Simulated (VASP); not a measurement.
# WC (P-6m2) in VASP: a series of runs

WC is run at these levels: PBEsol; tasks: electric field gradients.

All numbers are computed with VASP 6.6.1; they aren't measurements. Logs are shortened: lines on timing, memory, paths and dates and some standing lists are left out, and cuts for length are marked.

**1. The cell of the first run**

It takes space group P-6m2 (No. 187, hexagonal). The conventional cell has a = 2.813 Å, b = 2.813 Å, c = 2.829 Å, α = 90.00°, β = 90.00°, γ = 120.00°. Within 2.9 Å of W (site symmetry -6m2) lie 6 C at 2.15 Å and 8 W at 2.81 to 2.83 Å. Within 2.9 Å of C (site symmetry -6m2) lie 6 W at 2.15 Å and 8 C at 2.81 to 2.83 Å.

**2. Electric field gradients, PBEsol (equal xx and yy strain of -3 %)**

INCAR reads:

```
SYSTEM = WC
PREC     = Accurate       ! precision mode
ENCUT    = 520            ! plane-wave cutoff, eV
EDIFF    = 1E-8           ! SCF threshold, eV
ISMEAR   = -1             ! smearing method
SIGMA    = 0.05           ! smearing width, eV
LREAL    = .FALSE.        ! projectors in reciprocal space
LASPH    = .TRUE.         ! aspherical terms in the spheres
NELM     = 120            ! most SCF steps
ALGO     = Normal         ! electronic algorithm
ISIF     = 2              ! what is computed and relaxed
LWAVE    = .FALSE.        ! write WAVECAR
LCHARG   = .FALSE.        ! write CHGCAR
GGA      = PS             ! functional
LEFG     = .TRUE.       
NBANDS   = 16             ! bands
GGA_COMPAT= .FALSE.
```

KPOINTS reads:

```
regular mesh
0
G
  13 13 12
  0 0 0
```

POSCAR reads:

```
WC
1.0
    2.8134863929      0.0000000000      0.0000000000
   -1.4067431965      2.4365506895      0.0000000000
    0.0000000000      0.0000000000      2.8290000000
W C
1 1
Direct
    0.0000000000      0.0000000000      0.0000000000
    0.6666666667      0.3333333333      0.5000000000
```

Potentials or basis: VASP PAW PBE potentials, release 64 (W_sv, C).

Started as:

```sh
$ cat potpaw_PBE.64/W_sv/POTCAR potpaw_PBE.64/C/POTCAR > POTCAR
$ mpirun -np 1 vasp_std > vasp.out
```

OUTCAR:

```text
SYSTEM = WC
   PREC = Accurate
   ENCUT = 520
   EDIFF = 1E-8
   ISMEAR = -1
   LREAL = .FALSE.
   LASPH = .TRUE.
   NELM = 120
   ISIF = 2
   GGA = PS

 ion  position               nearest neighbor table
   1  0.000  0.000  0.000-   2 2.15   2 2.15   2 2.15   2 2.15   2 2.15   2 2.15
   2  0.667  0.333  0.500-   1 2.15   1 2.15   1 2.15   1 2.15   1 2.15   1 2.15

  LATTYP: Found a hexagonal cell.
 ALAT       =     2.8134863929
 C/A-ratio  =     1.0055140153

  Lattice vectors:

 A1 = (   2.8134863929,   0.0000000000,   0.0000000000)
 A2 = (  -1.4067431965,   2.4365506895,   0.0000000000)
 A3 = (   0.0000000000,   0.0000000000,   2.8290000000)

Analysis of symmetry for initial positions (statically):
=====================================================================
 Subroutine PRICEL returns:
 Original cell was already a primitive cell.

 Routine SETGRP: Setting up the symmetry group for a
 hexagonal supercell.

 Subroutine GETGRP returns: Found 12 space group operations
 (whereof 12 operations were pure point group operations)
 out of a pool of 24 trial point group operations.

The static configuration has the point symmetry D_3h.

Analysis of symmetry for dynamics (positions and initial velocities):
=====================================================================
 Subroutine PRICEL returns:
 Original cell was already a primitive cell.

 Routine SETGRP: Setting up the symmetry group for a
 hexagonal supercell.

 Subroutine GETGRP returns: Found 12 space group operations
 (whereof 12 operations were pure point group operations)
 out of a pool of 24 trial point group operations.

The dynamic configuration has the point symmetry D_3h.

 Subroutine INISYM returns: Found 12 space group operations
 (whereof 12 operations are pure point group operations),
 and found     1 'primitive' translations

----------------------------------------------------------------------------------------

                                     Primitive cell

  volume of cell :      19.3934

  direct lattice vectors                    reciprocal lattice vectors
     2.813486393  0.000000000  0.000000000     0.355430900  0.205208126  0.000000000
    -1.406743196  2.436550690  0.000000000     0.000000000  0.410416251  0.000000000
     0.000000000  0.000000000  2.829000000     0.000000000  0.000000000  0.353481796

  length of vectors
     2.813486393  2.813486393  2.829000000     0.410416251  0.410416251  0.353481796

  position of ions in fractional coordinates (direct lattice)
     0.000000000  0.000000000  0.000000000
     0.666666667  0.333333333  0.500000000

  ion indices of the primitive-cell ions
   primitive index   ion index
                 1           1
                 2           2

----------------------------------------------------------------------------------------

 KPOINTS: regular mesh

Automatic generation of k-mesh.
 Grid dimensions read from file:
 generate k-points for:   13   13   12

 Generating k-lattice:

  Cartesian coordinates                     Fractional coordinates (reciprocal lattice)
     0.027340838  0.015785240  0.000000000     0.076923077  0.000000000  0.000000000
     0.000000000  0.031570481  0.000000000     0.000000000  0.076923077  0.000000000
     0.000000000  0.000000000  0.029456816     0.000000000  0.000000000  0.083333333

  Length of vectors
     0.031570481  0.031570481  0.029456816

  Shift w.r.t. Gamma in fractional coordinates (k-lattice)
     0.000000000  0.000000000  0.000000000

 Subroutine IBZKPT returns following result:
 ===========================================

 Found    147 irreducible k-points:

 Following reciprocal coordinates:
            Coordinates               Weight
  0.000000  0.000000  0.000000      1.000000
  0.076923 -0.000000  0.000000      6.000000
  0.153846 -0.000000  0.000000      6.000000
  0.230769  0.000000  0.000000      6.000000
  0.307692 -0.000000  0.000000      6.000000
  0.384615  0.000000  0.000000      6.000000
[... 16 lines left out ...]
  0.076923 -0.000000  0.083333     12.000000
  0.153846 -0.000000  0.083333     12.000000
 [... further k-points ...]
   k-points           NKPTS =    147   k-points in BZ     NKDIM =    147   number of bands    NBANDS=     16
   number of dos      NEDOS =    301   number of ions     NIONS =      2
   total plane-waves  NPLWV =  13824
   dimension x,y,z NGX =    24 NGY =   24 NGZ =   24
   dimension x,y,z NGXF=    48 NGYF=   48 NGZF=   48
   ions per type =               1   1
   NGX,Y,Z   is equivalent  to a cutoff of  14.18, 14.18, 14.10 a.u.
   NGXF,Y,Z  is equivalent  to a cutoff of  28.36, 28.36, 28.21 a.u.
 SYSTEM =  WC
   PREC   = accura    normal or accurate (medium, high low for compatibility)
   ISTART =      0    job   : 0-new  1-cont  2-samecut
   ICHARG =      2    charge: 1-file 2-atom 10-const
   ISPIN  =      1    spin polarized calculation?
   LNONCOLLINEAR =      F non collinear calculations
   LSORBIT =      F    spin-orbit coupling
   LASPH  =      T    aspherical Exc in radial PAW
   ENCUT  =  520.0 eV  38.22 Ry    6.18 a.u.   5.23  5.23  5.26*2*pi/ulx,y,z
   NELM   =    120;   NELMIN=  2; NELMDL= -5     # of ELM steps
   EDIFF  = 0.1E-07   stopping-criterion for ELM
   LREAL  =      F    real-space projection
   EDIFFG = 0.1E-06   stopping-criterion for IOM
   NSW    =      0    number of steps for IOM
   IBRION =     -1    ionic relax: 0-MD 1-quasi-New 2-CG
   NFREE  =      0    steps in history (QN), initial steepest desc. (CG)
   ISIF   =      2    stress and relaxation
   ISYM   =      2    0-nonsym 1-usesym 2-fastsym
   POTIM  = 0.5000    time-step for ionic-motion
   TEBEG  =    0.0;   TEEND  =   0.0 temperature during run
   PSTRESS=    0.0 pullay stress
   NELECT =      18.0000    total number of electrons
   NUPDOWN=      -1.0000    fix difference up-down
   EMIN   =  10.00;   EMAX   =-10.00  energy-range for DOS
   EFERMI =   0.00;   METHOD = LEGACY
   ISMEAR =    -1;   SIGMA  =   0.05  broadening in eV -4-tet -1-fermi 0-gaus
   EFERMI_NEDOS =   21; number of points for ismear=-14 and -15
   IALGO  =     38    algorithm
   IMIX   =      4    mixing-type and parameters
     AMIX     =   0.40;   BMIX     =  1.00
     AMIX_MAG =   1.60;   BMIX_MAG =  1.00
  volume/ion in A,a.u.               =       9.70        65.44
  Fermi-wavevector in a.u.,A,eV,Ry     =   1.596913  3.017728 34.696641  2.550131
  Thomas-Fermi vector in A             =   2.694601
   LORBIT       =      0    0 simple, 1 ext, 2 COOP (PROOUT), +10 PAW based schemes
   GGA     = PS    functional components
   LHFCALC =     F    Hartree Fock is set to
   AEXX    =    0.0000 exact exchange contribution
   IVDW    =     0    specifies the selected vdW correction
   LEPSILON=     F    determine dielectric tensor
   LRPA    =     F    only Hartree local field effects (RPA)
 non-spin polarized calculation
  energy-cutoff  :      520.00
  volume of cell :       19.39
 maximum number of plane-waves:       534
 NGX is ok and might be reduce to    24

 number of electron      18.0000001 magnetization

 Free energy of the ion-electron system (eV)
  ---------------------------------------------------
  ext. energy  EPLUGINS =         0.00000000
  ---------------------------------------------------
  free energy    TOTEN  =       -23.77314241 eV

  energy without entropy =      -23.77034609  energy(sigma->0) =      -23.77174425

 E-fermi :  11.9611     XC(G=0): -14.3129

 val. band max:       11.9550215784   @ k =   0.3077   0.2308   0.0000
 cond. band min:      11.9896317192   @ k =   0.0000   0.0000   0.1667
 fundamental gap:      0.0346101408
 Fermi energy:        11.9610738004

 k-point     1 :       0.0000    0.0000    0.0000
  band No.  band energies     occupation
      1     -61.8749      2.00000
      2     -25.9349      2.00000
      3     -25.6778      2.00000
      4     -25.6778      2.00000
      5      -3.0189      2.00000
      6       7.1362      2.00000
[... 8 lines left out ...]
     15      26.7814      0.00000
     16      29.4721      0.00000
[... 419 lines left out ...]
 k-point    24 :       0.1538   -0.0000    0.0833
  band No.  band energies     occupation
      1     -61.8524      2.00000
      2     -25.9593      2.00000
      3     -25.9269      2.00000
      4     -25.7306      2.00000
      5      -2.1831      2.00000
      6       7.1372      2.00000
[... 8 lines left out ...]
     15      25.9328      0.00000
     16      30.7024      0.00000

 [... further k-points ...]

------------------------ aborting loop because EDIFF is reached ----------------------------------------

  FORCE on cell =-STRESS in cart. coord.  units (eV):
  Direction    XX          YY          ZZ          XY          YZ          ZX
  --------------------------------------------------------------------------------------
  -------------------------------------------------------------------------------------
  Total        4.2336043      4.2336043      1.6584296     -0.0000000     -0.0000000     -0.0000000
  in kB      349.7579775    349.7579775    137.0106751     -0.0000000     -0.0000000     -0.0000000
  external PRESSURE =     278.8422100 kB  Pullay stress =       0.0000000 kB

 VOLUME and BASIS-vectors are now :
 -----------------------------------------------------------------------------
  energy-cutoff  :      520.00
  volume of cell :       19.39
      direct lattice vectors                 reciprocal lattice vectors
     2.813486393  0.000000000  0.000000000     0.355430900  0.205208126  0.000000000
    -1.406743196  2.436550690  0.000000000     0.000000000  0.410416251  0.000000000
     0.000000000  0.000000000  2.829000000     0.000000000  0.000000000  0.353481796

 POSITION                                       TOTAL-FORCE (eV/Angst)
 -----------------------------------------------------------------------------------
      0.00000      0.00000      0.00000         0.000000      0.000000      0.000000
      1.40674      0.81218      1.41450         0.000000      0.000000      0.000000
 -----------------------------------------------------------------------------------
    total drift:                               -0.000000      0.000000      0.000000

  FREE ENERGIE OF THE ION-ELECTRON SYSTEM (eV)
  ---------------------------------------------------
  free  energy   TOTEN  =       -23.7731424081 eV

  energy  without entropy=      -23.7703460929  energy(sigma->0) =      -23.77174425

 Electric field gradients (V/A^2)
---------------------------------------------------------------------
 ion       V_xx      V_yy      V_zz      V_xy      V_xz      V_yz
---------------------------------------------------------------------
   1      55.097    55.096  -110.193    -0.000     0.000     0.000
   2      -0.601    -0.601     1.203     0.000     0.000    -0.000
---------------------------------------------------------------------

 Electric field gradients after diagonalization (V/A^2)
 (convention: |V_zz| > |V_xx| > |V_yy|)
----------------------------------------------------------------------
 ion       V_xx      V_yy      V_zz     asymmetry (V_yy - V_xx)/ V_zz
----------------------------------------------------------------------
   1      55.097    55.096  -110.193       0.000
   2      -0.601    -0.601     1.203       0.000
----------------------------------------------------------------------

           NMR quadrupolar parameters

 Cq : quadrupolar parameter    Cq=e*Q*V_zz/h
 eta: asymmetry parameters     (V_yy - V_xx)/ V_zz
 Q  : nuclear electric quadrupole moment in mb (millibarn)
----------------------------------------------------------------------
 ion       Cq(MHz)       eta       Q (mb)
----------------------------------------------------------------------
   1      -0.266       0.000       1.000
   2       0.003       0.000       1.000
----------------------------------------------------------------------
```

Wall time 33 s (1 thread of Intel Xeon 8481C, shared host); peak memory 0.17 GiB.

Results:

| Property | Result |
| --- | --- |
| Free energy | -23.7731 eV |
| Pressure | 27.9 GPa |
| Band gap on the k mesh | zero (bands 9 and 10 overlap by 1.46 eV) |
| Largest electric field gradient by atom | W -110.2; C +1.2 V/Å² |

Stress tensor (GPa, compression positive):
```
34.98  0.00  0.00
 0.00 34.98  0.00
 0.00  0.00 13.70
```

Electric field gradients, principal values (V/Å²):
```
atom   least  middle  greatest (by size)
 1 W  55.096  55.097            -110.193
 2 C  -0.601  -0.601               1.203
```

Caveat: the cell differs from its parent crystal (equal xx and yy strain of -3 %); the stress differs along the axes, from 14 to 35 GPa; without QUAD_EFG the Cq values of the log hold for a quadrupole moment of 1 mb, not for the nuclei; the PAW data sets were made with another functional, which shifts forces and pressure a little; spin-orbit coupling is left out, which moves the levels of the heavy elements.

**3. Electric field gradients, PBEsol (zz strain of -2 %)**

INCAR reads:

```
SYSTEM = WC
  ALGO = Normal
  EDIFF = 1E-8
  ENCUT = 520
  GGA = PS
  GGA_COMPAT = .False.
  ISIF = 2
  ISMEAR = -1
  LASPH = .True.
  LCHARG = .False.
  LEFG = .True.
  LREAL = .False.
  LWAVE = .False.
  NBANDS = 16
  NELM = 120
  PREC = Accurate
  SIGMA = 0.05
```

KPOINTS reads:

```
k-points
0
Gamma
  13 13 12
  0 0 0
```

POSCAR reads:

```
WC
1.0
    2.9005014360      0.0000000000      0.0000000000
   -1.4502507180      2.5119079273      0.0000000000
    0.0000000000      0.0000000000      2.7724200000
W C
1 1
Direct
    0.0000000000      0.0000000000      0.0000000000
    0.6666666667      0.3333333333      0.5000000000
```

Potentials or basis: VASP PAW PBE potentials, release 64 (W_sv, C).

Started as:

```sh
$ cat potpaw_PBE.64/W_sv/POTCAR potpaw_PBE.64/C/POTCAR > POTCAR
$ mpirun -np 1 vasp_std > vasp.out
```

OUTCAR:

```text
SYSTEM = WC
   EDIFF = 1E-8
   ENCUT = 520
   GGA = PS
   ISIF = 2
   ISMEAR = -1
   LASPH = .True.
   LREAL = .False.
   NELM = 120
   PREC = Accurate

 ion  position               nearest neighbor table
   1  0.000  0.000  0.000-   2 2.17   2 2.17   2 2.17   2 2.17   2 2.17   2 2.17
   2  0.667  0.333  0.500-   1 2.17   1 2.17   1 2.17   1 2.17   1 2.17   1 2.17

  LATTYP: Found a hexagonal cell.
 ALAT       =     2.9005014360
 C/A-ratio  =     0.9558416230

  Lattice vectors:

 A1 = (   2.9005014360,   0.0000000000,   0.0000000000)
 A2 = (  -1.4502507180,   2.5119079273,   0.0000000000)
[... 669 lines left out ...]
  free  energy   TOTEN  =       -23.8736442884 eV

  energy  without entropy=      -23.8714413606  energy(sigma->0) =      -23.87254282

 Electric field gradients (V/A^2)
---------------------------------------------------------------------
 ion       V_xx      V_yy      V_zz      V_xy      V_xz      V_yz
---------------------------------------------------------------------
   1      98.384    98.384  -196.768     0.000     0.000     0.000
   2       0.228     0.228    -0.456     0.000     0.000     0.000
---------------------------------------------------------------------

 Electric field gradients after diagonalization (V/A^2)
 (convention: |V_zz| > |V_xx| > |V_yy|)
----------------------------------------------------------------------
 ion       V_xx      V_yy      V_zz     asymmetry (V_yy - V_xx)/ V_zz
----------------------------------------------------------------------
   1      98.384    98.383  -196.768       0.000
   2       0.228     0.227    -0.456       0.002
----------------------------------------------------------------------

           NMR quadrupolar parameters

 Cq : quadrupolar parameter    Cq=e*Q*V_zz/h
 eta: asymmetry parameters     (V_yy - V_xx)/ V_zz
 Q  : nuclear electric quadrupole moment in mb (millibarn)
----------------------------------------------------------------------
 ion       Cq(MHz)       eta       Q (mb)
----------------------------------------------------------------------
   1      -0.476       0.000       1.000
   2      -0.001       0.002       1.000
----------------------------------------------------------------------
```

OSZICAR:

```text
N       E                     dE             d eps       ncg     rms          rms(c)
DAV:   1     0.108339028934E+03    0.10834E+03   -0.94110E+03  4712   0.126E+03
DAV:   2    -0.235967671122E+02   -0.13194E+03   -0.12741E+03  5480   0.337E+02
DAV:   3    -0.267712844226E+02   -0.31745E+01   -0.31630E+01  5344   0.498E+01
DAV:   4    -0.267874000494E+02   -0.16116E-01   -0.16115E-01  6048   0.396E+00
DAV:   5    -0.267875131759E+02   -0.11313E-03   -0.11313E-03  5248   0.316E-01    0.351E+01
DAV:   6    -0.239603329508E+02    0.28272E+01   -0.51916E+00  5656   0.249E+01    0.100E+01
DAV:   7    -0.239059817494E+02    0.54351E-01   -0.35553E-01  4904   0.459E+00    0.664E+00
DAV:   8    -0.238747472614E+02    0.31234E-01   -0.54855E-02  5368   0.185E+00    0.987E-01
DAV:   9    -0.238737633354E+02    0.98393E-03   -0.26672E-03  5160   0.371E-01    0.105E-01
DAV:  10    -0.238736455576E+02    0.11778E-03   -0.26538E-04  5768   0.192E-01    0.506E-02
DAV:  11    -0.238736450343E+02    0.52333E-06   -0.12402E-05  5352   0.330E-02    0.815E-03
DAV:  12    -0.238736443413E+02    0.69300E-06   -0.21095E-06  5240   0.118E-02    0.109E-03
DAV:  13    -0.238736443089E+02    0.32383E-07   -0.89718E-08  5392   0.250E-03    0.314E-04
DAV:  14    -0.238736442912E+02    0.17743E-07   -0.13160E-09  3216   0.353E-04    0.384E-05
DAV:  15    -0.238736442884E+02    0.28085E-08   -0.83589E-11  2520   0.101E-04
   1 F= -.23873644E+02 E0= -.23872543E+02  d E =-.220293E-02
```

stdout:

```text
POSCAR found type information on POSCAR W C
 POSCAR found :  2 types and       2 ions
 scaLAPACK will be used
 -----------------------------------------------------------------------------
|                                                                             |
|                                                                             |
|     You enforced a specific xc type in the INCAR file but a different       |
|     I HOPE YOU KNOW WHAT YOU ARE DOING!                                     |
|                                                                             |
 -----------------------------------------------------------------------------

 LDA part: xc-table for (Slater+PW92), standard interpolation
 POSCAR, INCAR and KPOINTS ok, starting setup
 FFT: planning ... GRIDC
 FFT: planning ... GRID_SOFT
 FFT: planning ... GRID
 WAVECAR not read
 entering main loop
ion   1

ion   2
```

Wall time 21 s (1 thread of Intel Xeon (Emerald Rapids), shared host); peak memory 0.18 GiB.

Results:

- Free energy: -23.8736 eV
- Pressure: 10.2 GPa
- Band gap on the k mesh: zero (bands 9 and 10 overlap by 1.28 eV)
- Largest electric field gradient by atom: W -196.8; C -0.5 V/Å²

Electric field gradients, principal values (V/Å²):
```
atom   least  middle  greatest (by size)
 1 W  98.383  98.384            -196.768
 2 C   0.227   0.228              -0.456
```

Caveat: the cell differs from its parent crystal (zz strain of -2 %); the stress differs along the axes, from 4 to 22 GPa; without QUAD_EFG the Cq values of the log hold for a quadrupole moment of 1 mb, not for the nuclei; the PAW data sets were made with another functional, which shifts forces and pressure a little; spin-orbit coupling is left out, which moves the levels of the heavy elements.

(Part 1 of 2 ends here.)

The gap in the log of VASP goes by the Fermi energy; the results here count the filled bands.